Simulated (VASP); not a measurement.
# MgO (Fm-3m) in VASP: single point with r2SCAN

Aim: the single point of MgO with r2SCAN.

Everything below comes from runs of VASP 6.6.1. Logs are shortened: lines on timing, memory, paths and dates and some standing lists are left out, and cuts for length are marked.

## (1) The cell of the first run

The structure is cubic, space group Fm-3m (No. 225). The conventional cell has a = 4.217 Å, b = 4.217 Å, c = 4.217 Å, α = 90.00°, β = 90.00°, γ = 90.00°. Mg (site symmetry m-3m) has 6 O at 2.11 Å within 2.8 Å. Within 2.8 Å of O (site symmetry m-3m) lie 6 Mg at 2.11 Å.

## (2) Single point, r2SCAN

POSCAR

```
MgO
1.0
    0.0000000000      2.1085000000      2.1085000000
    2.1085000000      0.0000000000      2.1085000000
    2.1085000000      2.1085000000      0.0000000000
Mg O
1 1
Direct
    0.0000000000      0.0000000000      0.0000000000
    0.5000000000      0.5000000000      0.5000000000
```

INCAR.step1

```
SYSTEM = MgO
  PREC = Accurate
  ENCUT = 660
  ISMEAR = 0
  SIGMA = 0.01
  LREAL = .FALSE.
  LASPH = .TRUE.
  NELM = 120
  NBANDS = 11
  GGA = PE
  ALGO = Normal
  EDIFF = 1E-5
  LWAVE = .TRUE.
  LCHARG = .FALSE.
  GGA_COMPAT = .FALSE.
```

INCAR.step2

```
SYSTEM = MgO
  PREC = Accurate
  ENCUT = 660
  EDIFF = 1E-6
  ISMEAR = 0
  SIGMA = 0.01
  LREAL = .FALSE.
  LASPH = .TRUE.
  NELM = 120
  ALGO = Normal
  ISIF = 2
  LWAVE = .FALSE.
  LCHARG = .FALSE.
  METAGGA = R2SCAN
  LMIXTAU = .TRUE.
  NBANDS = 11
  ISTART = 1
  GGA_COMPAT = .FALSE.
```

KPOINTS

```
Automatic mesh
0
G
  9 9 9
  0 0 0
```

Potentials or basis: VASP PAW PBE potentials, release 64 (Mg, O).

Launch:

```console
> cat potpaw_PBE.64/Mg/POTCAR potpaw_PBE.64/O/POTCAR > POTCAR
> cp INCAR.step1 INCAR
> mpirun -np 1 vasp_std > vasp.out
> cp INCAR.step2 INCAR
> mpirun -np 1 vasp_std > vasp.out
```

OUTCAR:

```text
SYSTEM = MgO
   PREC = Accurate
   ENCUT = 660
   EDIFF = 1E-6
   ISMEAR = 0
   LREAL = .FALSE.
   LASPH = .TRUE.
   NELM = 120
   ISIF = 2
   METAGGA = R2SCAN
   ISTART = 1

 ion  position               nearest neighbor table
   1  0.000  0.000  0.000-   2 2.11   2 2.11   2 2.11   2 2.11   2 2.11   2 2.11
   2  0.500  0.500  0.500-   1 2.11   1 2.11   1 2.11   1 2.11   1 2.11   1 2.11

  LATTYP: Found a face centered cubic cell.
 ALAT       =     4.2170000000

  Lattice vectors:

 A1 = (   0.0000000000,   2.1085000000,   2.1085000000)
 A2 = (   2.1085000000,   0.0000000000,   2.1085000000)
 A3 = (   2.1085000000,   2.1085000000,   0.0000000000)

Analysis of symmetry for initial positions (statically):
=====================================================================
 Subroutine PRICEL returns:
 Original cell was already a primitive cell.

 Routine SETGRP: Setting up the symmetry group for a
 face centered cubic supercell.

 Subroutine GETGRP returns: Found 48 space group operations
 (whereof 48 operations were pure point group operations)
 out of a pool of 48 trial point group operations.

The static configuration has the point symmetry O_h .

Analysis of symmetry for dynamics (positions and initial velocities):
=====================================================================
 Subroutine PRICEL returns:
 Original cell was already a primitive cell.

 Routine SETGRP: Setting up the symmetry group for a
 face centered cubic supercell.

 Subroutine GETGRP returns: Found 48 space group operations
 (whereof 48 operations were pure point group operations)
 out of a pool of 48 trial point group operations.

The dynamic configuration has the point symmetry O_h .

 Subroutine INISYM returns: Found 48 space group operations
 (whereof 48 operations are pure point group operations),
 and found     1 'primitive' translations

----------------------------------------------------------------------------------------

                                     Primitive cell

  volume of cell :      18.7478

  direct lattice vectors                    reciprocal lattice vectors
     0.000000000  2.108500000  2.108500000    -0.237135404  0.237135404  0.237135404
     2.108500000  0.000000000  2.108500000     0.237135404 -0.237135404  0.237135404
     2.108500000  2.108500000  0.000000000     0.237135404  0.237135404 -0.237135404

  length of vectors
     2.981869296  2.981869296  2.981869296     0.410730569  0.410730569  0.410730569

  position of ions in fractional coordinates (direct lattice)
     0.000000000  0.000000000  0.000000000
     0.500000000  0.500000000  0.500000000
[... 87 lines left out ...]
   PSTRESS=    0.0 pullay stress
   NELECT =       8.0000    total number of electrons
   NUPDOWN=      -1.0000    fix difference up-down
   EMIN   =  10.00;   EMAX   =-10.00  energy-range for DOS
   EFERMI =   0.00;   METHOD = LEGACY
   ISMEAR =     0;   SIGMA  =   0.01  broadening in eV -4-tet -1-fermi 0-gaus
   EFERMI_NEDOS =   21; number of points for ismear=-14 and -15
   IALGO  =     38    algorithm
   IMIX   =      4    mixing-type and parameters
     AMIX     =   0.40;   BMIX     =  1.00
     AMIX_MAG =   1.60;   BMIX_MAG =  1.00
  volume/ion in A,a.u.               =       9.37        63.26
  Fermi-wavevector in a.u.,A,eV,Ry     =   1.232503  2.329092 20.668107  1.519063
  Thomas-Fermi vector in A             =   2.367270
   LORBIT       =      0    0 simple, 1 ext, 2 COOP (PROOUT), +10 PAW based schemes
   METAGGA = R2SCAN    functional components
   LHFCALC =     F    Hartree Fock is set to
   AEXX    =    0.0000 exact exchange contribution
   IVDW    =     0    specifies the selected vdW correction
   LEPSILON=     F    determine dielectric tensor
   LRPA    =     F    only Hartree local field effects (RPA)
 non-spin polarized calculation
 Gauss-broadening in eV      SIGMA  =   0.01
  energy-cutoff  :      660.00
  volume of cell :       18.75
 maximum number of plane-waves:       745
 NGX is ok and might be reduce to    28

 number of electron       7.9999999 magnetization

 Free energy of the ion-electron system (eV)
  ---------------------------------------------------
  ext. energy  EPLUGINS =         0.00000000
  ---------------------------------------------------
  free energy    TOTEN  =       -16.16560887 eV

  energy without entropy =      -16.16560887  energy(sigma->0) =      -16.16560887

 E-fermi :   2.8952     XC(G=0): -11.5741

 val. band max:        2.7469938856   @ k =   0.0000   0.0000   0.0000
 cond. band min:       8.3202250184   @ k =   0.0000   0.0000   0.0000
 fundamental gap:      5.5732311328
 Fermi energy:         2.8952449545

 k-point     1 :       0.0000    0.0000    0.0000
  band No.  band energies     occupation
      1     -15.4331      2.00000
      2       2.7470      2.00000
      3       2.7470      2.00000
      4       2.7470      2.00000
      5       8.3202      0.00000
      6      19.5655      0.00000
      7      19.5655      0.00000
      8      19.5655      0.00000
      9      23.7026      0.00000
     10      25.4648      0.00000
     11      25.4648      0.00000
[... 309 lines left out ...]
 k-point    24 :       0.4444    0.4444    0.0000
  band No.  band energies     occupation
      1     -13.9929      2.00000
      2      -1.2652      2.00000
      3       1.4131      2.00000
      4       1.4131      2.00000
      5      12.8837      0.00000
      6      13.7427      0.00000
      7      17.0071      0.00000
      8      22.9594      0.00000
      9      22.9594      0.00000
     10      29.5908      0.00000
     11      30.6176      0.00000

 [... further k-points ...]

------------------------ aborting loop because EDIFF is reached ----------------------------------------

  FORCE on cell =-STRESS in cart. coord.  units (eV):
  Direction    XX          YY          ZZ          XY          YZ          ZX
  --------------------------------------------------------------------------------------
  -------------------------------------------------------------------------------------
  Total       -0.3399941     -0.3399941     -0.3399941      0.0000000      0.0000000     -0.0000000
  in kB      -29.0556860    -29.0556860    -29.0556860      0.0000000      0.0000000     -0.0000000
  external PRESSURE =     -29.0556860 kB  Pullay stress =       0.0000000 kB

 VOLUME and BASIS-vectors are now :
 -----------------------------------------------------------------------------
  energy-cutoff  :      660.00
  volume of cell :       18.75
      direct lattice vectors                 reciprocal lattice vectors
     0.000000000  2.108500000  2.108500000    -0.237135404  0.237135404  0.237135404
     2.108500000  0.000000000  2.108500000     0.237135404 -0.237135404  0.237135404
     2.108500000  2.108500000  0.000000000     0.237135404  0.237135404 -0.237135404

 POSITION                                       TOTAL-FORCE (eV/Angst)
 -----------------------------------------------------------------------------------
      0.00000      0.00000      0.00000         0.000000      0.000000      0.000000
      2.10850      2.10850      2.10850        -0.000000     -0.000000     -0.000000
 -----------------------------------------------------------------------------------
    total drift:                                0.000000      0.000000      0.000000

  FREE ENERGIE OF THE ION-ELECTRON SYSTEM (eV)
  ---------------------------------------------------
  free  energy   TOTEN  =       -16.1656088733 eV

  energy  without entropy=      -16.1656088733  energy(sigma->0) =      -16.16560887
```

OUTCAR.step1:

```text
SYSTEM = MgO
   PREC = Accurate
   ENCUT = 660
   ISMEAR = 0
   LREAL = .FALSE.
   LASPH = .TRUE.
[... 558 lines left out ...]
      0.00000      0.00000      0.00000        -0.000000      0.000000     -0.000000
      2.10850      2.10850      2.10850         0.000000     -0.000000      0.000000
 -----------------------------------------------------------------------------------
    total drift:                                0.000000      0.000000      0.000000

  FREE ENERGIE OF THE ION-ELECTRON SYSTEM (eV)
  ---------------------------------------------------
  free  energy   TOTEN  =       -11.9129205192 eV

  energy  without entropy=      -11.9129205192  energy(sigma->0) =      -11.91292052
```

OSZICAR.step1:

```text
N       E                     dE             d eps       ncg     rms          rms(c)
DAV:   1     0.241526726319E+02    0.24153E+02   -0.51934E+03   802   0.788E+02
DAV:   2    -0.126059834099E+02   -0.36759E+02   -0.35705E+02   888   0.159E+02
DAV:   3    -0.134676285258E+02   -0.86165E+00   -0.86072E+00   920   0.225E+01
DAV:   4    -0.134698946676E+02   -0.22661E-02   -0.22661E-02   851   0.130E+00
DAV:   5    -0.134699019912E+02   -0.73236E-05   -0.73236E-05   893   0.727E-02    0.721E+00
DAV:   6    -0.119321636784E+02    0.15377E+01   -0.87799E+00   788   0.163E+01    0.224E+00
DAV:   7    -0.119187625258E+02    0.13401E-01   -0.53330E-02   869   0.215E+00    0.135E+00
DAV:   8    -0.119132898766E+02    0.54726E-02   -0.28341E-02   806   0.192E+00    0.235E-01
DAV:   9    -0.119129455988E+02    0.34428E-03   -0.48126E-04   884   0.157E-01    0.137E-01
DAV:  10    -0.119129199397E+02    0.25659E-04   -0.49146E-04   836   0.169E-01    0.817E-03
DAV:  11    -0.119129205192E+02   -0.57951E-06   -0.24127E-06   463   0.139E-02
   1 F= -.11912921E+02 E0= -.11912921E+02  d E =-.274736E-76
```

Wall time 34 s (1 thread of Intel Xeon 8481C, shared host); peak memory 0.17 GiB.

What came out:

- Free energy: -16.1656 eV
- Pressure: -2.9 GPa
- Band gap on the k mesh: 5.57 eV

Caveat: the PAW data sets were made with another functional, which shifts forces and pressure a little. r2SCAN opens gaps a little over a GGA but as a rule still falls short of measured ones.
